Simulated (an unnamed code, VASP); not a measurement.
One calculation of YNbTl, two programs

```
Y Nb Tl
1.0
     4.22141    0.00000    0.00000
     0.00000    4.22141    0.00000
     0.00000    0.00000    8.26137
Y Nb Tl
2 2 2
Direct
  0.50000 0.00000 0.66266
  0.00000 0.50000 0.33734
  0.00000 0.00000 0.00000
  0.50000 0.50000 0.00000
  0.50000 0.00000 0.26203
  0.00000 0.50000 0.73797
```

Change from the starting cell: species swapped into the PrSiRu type (P4/nmm, No. 129).

Alike in both runs: functional PBE; k mesh 10 × 10 × 6; occupations gaussian, width 0.1 eV; no spin polarisation.

The unnamed code relaxed the structure, and its values are those at the end. VASP's run is a single point on that final structure, the one shown.

|  | VASP | unnamed code |
| --- | --- | --- |
| version | VASP 6.6.1 | unnamed code |
| potentials or method | VASP PAW PBE potentials, release 64 (Y_sv, Nb_sv, Tl_d) | scalar-relativistic, plane waves, PAW |
| plane-wave cutoff (eV) | 520 | 420 |
| valence electrons in the cell | 74 | 74 |

The unnamed code gave:

| Item | Value |
| --- | --- |
| gap on the k mesh at the Fermi level (eV) | none |
| pressure (GPa) | 0.0 |

Task: What did VASP give for the same quantities?

Result: gap on the k mesh at the Fermi level (eV): none; pressure (GPa): -0.1.

A gap of «none» marks a metal or a gap that the smearing closes.

Spin-orbit coupling is off throughout.

How long it took:

|  | unnamed code | VASP |
| --- | --- | --- |
| wall time | 150 s | not given |
| run on | 1 thread | 1 core |
| processor | Arm Neoverse V2 | Intel Xeon Platinum 8488C (Sapphire Rapids) |
| launch command | `dft run input.yaml --threads 1 --pin off --max-ram 2560MiB --backend cpu --events-out ev --progress --plain --runs-dir out` | `mpirun -np 1 vasp_std > vasp.out` |

Each run was timed once on a host shared with other jobs, which can slow it. The unnamed code's time covers its whole relaxation, of 5 steps. The unnamed code was a development build.
